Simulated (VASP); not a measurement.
# Sn (I4_1/amd) in VASP: single point with PBE

Aim: the single point of Sn with PBE.

All numbers are computed with VASP 6.6.1; they aren't measurements. Logs are shortened: lines on timing, memory, paths and dates and some standing lists are left out, and cuts for length are marked.

**1. The cell of the first run**

It takes space group I4_1/amd (No. 141, tetragonal). Conventional cell: a = 4.496 Å, b = 4.496 Å, c = 6.569 Å, α = 90.00°, β = 90.00°, γ = 90.00°. Sn (site symmetry -4m2) has 4 Sn at 2.78 Å within 3.7 Å.

**2. Single point, PBE (biaxial xy strain -3.2%)**

INCAR reads:

```
SYSTEM = Sn
  ALGO = Normal
  EDIFF = 1E-6
  ENCUT = 500
  GGA = PE
  GGA_COMPAT = .False.
  ISIF = 2
  ISMEAR = -1
  LASPH = .True.
  LCHARG = .False.
  LREAL = .False.
  LWAVE = .False.
  NBANDS = 21
  NELM = 120
  PREC = Accurate
  SIGMA = 0.02
```

KPOINTS reads:

```
k-points
0
Gamma
  6 6 6
  0 0 0
```

POSCAR reads:

```
Sn
1.0
    0.0000000000      3.1790286215      3.2844597805
    3.1790286215      0.0000000000      3.2844597805
    3.1790286215      3.1790286215      0.0000000000
Sn
2
Direct
    0.0000000000      0.0000000000      0.0000000000
    0.2500000000      0.2500000000      0.2500000000
```

Potentials or basis: VASP PAW PBE potentials, release 64 (Sn_d).

Run with:

```bash
cat potpaw_PBE.64/Sn_d/POTCAR > POTCAR
mpirun -np 1 vasp_std > vasp.out
```

OUTCAR:

```text
SYSTEM = Sn
   EDIFF = 1E-6
   ENCUT = 500
   GGA = PE
   ISIF = 2
   ISMEAR = -1
   LASPH = .True.
   LREAL = .False.
   NELM = 120
   PREC = Accurate

 ion  position               nearest neighbor table
   1  0.000  0.000  0.000-   2 2.78   2 2.78   2 2.78   2 2.78
   2  0.250  0.250  0.250-   1 2.78   1 2.78   1 2.78   1 2.78

  LATTYP: Found a body centered tetragonal cell.
 ALAT       =     4.4958253917
 C/A-ratio  =     1.4611153656

  Lattice vectors:

 A1 = (  -3.1790286215,   0.0000000000,   3.2844597805)
 A2 = (   3.1790286215,   0.0000000000,   3.2844597805)
 A3 = (   0.0000000000,   3.1790286215,  -3.2844597805)

Analysis of symmetry for initial positions (statically):
=====================================================================
 Subroutine PRICEL returns:
 Original cell was already a primitive cell.

 Routine SETGRP: Setting up the symmetry group for a
 body centered tetragonal supercell.

 Subroutine GETGRP returns: Found 16 space group operations
 (whereof  8 operations were pure point group operations)
 out of a pool of 16 trial point group operations.

The static configuration has the point symmetry D_2d.
 The point group associated with its full space group is D_4h.

Analysis of symmetry for dynamics (positions and initial velocities):
=====================================================================
 Subroutine PRICEL returns:
 Original cell was already a primitive cell.

 Routine SETGRP: Setting up the symmetry group for a
 body centered tetragonal supercell.

 Subroutine GETGRP returns: Found 16 space group operations
 (whereof  8 operations were pure point group operations)
 out of a pool of 16 trial point group operations.

The dynamic configuration has the point symmetry D_2d.
 The point group associated with its full space group is D_4h.

 Subroutine INISYM returns: Found 16 space group operations
 (whereof  8 operations are pure point group operations),
 and found     1 'primitive' translations

----------------------------------------------------------------------------------------

                                     Primitive cell

  volume of cell :      66.3870

  direct lattice vectors                    reciprocal lattice vectors
     0.000000000  3.179028622  3.284459781    -0.157280748  0.157280748  0.152232036
[... 74 lines left out ...]
   NGX,Y,Z   is equivalent  to a cutoff of  13.09, 13.09, 13.31 a.u.
   NGXF,Y,Z  is equivalent  to a cutoff of  26.19, 26.19, 26.62 a.u.
 SYSTEM =  Sn
   PREC   = accura    normal or accurate (medium, high low for compatibility)
   ISTART =      0    job   : 0-new  1-cont  2-samecut
   ICHARG =      2    charge: 1-file 2-atom 10-const
   ISPIN  =      1    spin polarized calculation?
   LNONCOLLINEAR =      F non collinear calculations
   LSORBIT =      F    spin-orbit coupling
   LASPH  =      T    aspherical Exc in radial PAW
   ENCUT  =  500.0 eV  36.75 Ry    6.06 a.u.   8.33  8.33  8.20*2*pi/ulx,y,z
   NELM   =    120;   NELMIN=  2; NELMDL= -5     # of ELM steps
   EDIFF  = 0.1E-05   stopping-criterion for ELM
   LREAL  =      F    real-space projection
   EDIFFG = 0.1E-04   stopping-criterion for IOM
   NSW    =      0    number of steps for IOM
   IBRION =     -1    ionic relax: 0-MD 1-quasi-New 2-CG
   NFREE  =      0    steps in history (QN), initial steepest desc. (CG)
   ISIF   =      2    stress and relaxation
   ISYM   =      2    0-nonsym 1-usesym 2-fastsym
   POTIM  = 0.5000    time-step for ionic-motion
   TEBEG  =    0.0;   TEEND  =   0.0 temperature during run
   PSTRESS=    0.0 pullay stress
   NELECT =      28.0000    total number of electrons
   NUPDOWN=      -1.0000    fix difference up-down
   EMIN   =  10.00;   EMAX   =-10.00  energy-range for DOS
   EFERMI =   0.00;   METHOD = LEGACY
   ISMEAR =    -1;   SIGMA  =   0.02  broadening in eV -4-tet -1-fermi 0-gaus
   EFERMI_NEDOS =   21; number of points for ismear=-14 and -15
   IALGO  =     38    algorithm
   IMIX   =      4    mixing-type and parameters
     AMIX     =   0.40;   BMIX     =  1.00
     AMIX_MAG =   1.60;   BMIX_MAG =  1.00
  volume/ion in A,a.u.               =      33.19       224.00
  Fermi-wavevector in a.u.,A,eV,Ry     =   1.227722  2.320057 20.508066  1.507300
  Thomas-Fermi vector in A             =   2.362674
   LORBIT       =      0    0 simple, 1 ext, 2 COOP (PROOUT), +10 PAW based schemes
   GGA     = PE    functional components
   LHFCALC =     F    Hartree Fock is set to
   AEXX    =    0.0000 exact exchange contribution
   IVDW    =     0    specifies the selected vdW correction
   LEPSILON=     F    determine dielectric tensor
   LRPA    =     F    only Hartree local field effects (RPA)
 non-spin polarized calculation
  energy-cutoff  :      500.00
  volume of cell :       66.39
 maximum number of plane-waves:      1719
 NGX is ok and might be reduce to    36

 number of electron      28.0000006 magnetization

 Free energy of the ion-electron system (eV)
  ---------------------------------------------------
  ext. energy  EPLUGINS =         0.00000000
  ---------------------------------------------------
  free energy    TOTEN  =        -7.55485204 eV

  energy without entropy =       -7.55441398  energy(sigma->0) =       -7.55463301

 E-fermi :   5.9747     XC(G=0):  -8.9975

 val. band max:        5.8932172974   @ k =   0.0000   0.0000   0.0000
 cond. band min:       5.9962491166   @ k =   0.5000   0.0000   0.0000
 fundamental gap:      0.1030318192
 Fermi energy:         5.9746780758

 k-point     1 :       0.0000    0.0000    0.0000
  band No.  band energies     occupation
      1     -15.7853      2.00000
      2     -15.7853      2.00000
      3     -15.7718      2.00000
      4     -15.7200      2.00000
      5     -15.7150      2.00000
      6     -15.3986      2.00000
[... 565 lines left out ...]
     20      15.4332      0.00000
     21      15.8893      0.00000

 [... further k-points ...]
[... 5 lines left out ...]
  --------------------------------------------------------------------------------------
  -------------------------------------------------------------------------------------
  Total        2.1176850      2.1176850      1.7244547      0.0000000      0.0000000      0.0000000
  in kB       51.1080268     51.1080268     41.6178418      0.0000000      0.0000000      0.0000000
  external PRESSURE =      47.9446318 kB  Pullay stress =       0.0000000 kB

 VOLUME and BASIS-vectors are now :
 -----------------------------------------------------------------------------
  energy-cutoff  :      500.00
  volume of cell :       66.39
      direct lattice vectors                 reciprocal lattice vectors
     0.000000000  3.179028622  3.284459781    -0.157280748  0.157280748  0.152232036
     3.179028622  0.000000000  3.284459781     0.157280748 -0.157280748  0.152232036
     3.179028622  3.179028622  0.000000000     0.157280748  0.157280748 -0.152232036

 POSITION                                       TOTAL-FORCE (eV/Angst)
 -----------------------------------------------------------------------------------
      0.00000      0.00000      0.00000         0.000000      0.000000      0.000000
      1.58951      1.58951      1.64223        -0.000000     -0.000000     -0.000000
 -----------------------------------------------------------------------------------
    total drift:                                0.000000      0.000000      0.000000

  FREE ENERGIE OF THE ION-ELECTRON SYSTEM (eV)
  ---------------------------------------------------
  free  energy   TOTEN  =        -7.5548520428 eV

  energy  without entropy=       -7.5544139789  energy(sigma->0) =       -7.55463301
```

OSZICAR:

```text
N       E                     dE             d eps       ncg     rms          rms(c)
DAV:   1     0.230960722967E+03    0.23096E+03   -0.14334E+04  1295   0.189E+03
DAV:   2     0.182203695143E+02   -0.21274E+03   -0.20816E+03  1285   0.457E+02
DAV:   3    -0.678295787816E+01   -0.25003E+02   -0.24871E+02  1515   0.141E+02
DAV:   4    -0.759222098293E+01   -0.80926E+00   -0.80897E+00  1415   0.286E+01
DAV:   5    -0.762491102064E+01   -0.32690E-01   -0.32689E-01  1891   0.534E+00    0.338E+00
DAV:   6    -0.757556991486E+01    0.49341E-01   -0.28225E-02  1684   0.206E+00    0.198E+00
DAV:   7    -0.755239519614E+01    0.23175E-01   -0.49966E-02  1383   0.224E+00    0.166E-01
DAV:   8    -0.755443371241E+01   -0.20385E-02   -0.61482E-03  1415   0.843E-01    0.525E-02
DAV:   9    -0.755483214064E+01   -0.39843E-03   -0.51718E-04  1396   0.157E-01    0.126E-02
DAV:  10    -0.755484760002E+01   -0.15459E-04   -0.31780E-05  1695   0.463E-02    0.589E-03
DAV:  11    -0.755485214767E+01   -0.45476E-05   -0.80545E-06  1135   0.205E-02    0.110E-03
DAV:  12    -0.755485204282E+01    0.10485E-06   -0.36308E-07  1085   0.753E-03
   1 F= -.75548520E+01 E0= -.75546330E+01  d E =-.438064E-03
```

It took 25 s on 1 thread of Intel Xeon 8481C, shared host; peak memory 0.21 GiB.

Results:

- Free energy: -7.5549 eV
- Pressure: 4.8 GPa
- Band gap on the k mesh: zero (bands 14 and 15 overlap by 0.13 eV)

Stress tensor (GPa, compression positive):
```
5.11 0.00 0.00
0.00 5.11 0.00
0.00 0.00 4.16
```

Caveat: the cell differs from its parent crystal (biaxial xy strain -3.2%); the cell stands under pressure; spin-orbit coupling is left out, which moves the levels of the heavy elements.

The gap in the log of VASP goes by the Fermi energy; the results here count the filled bands.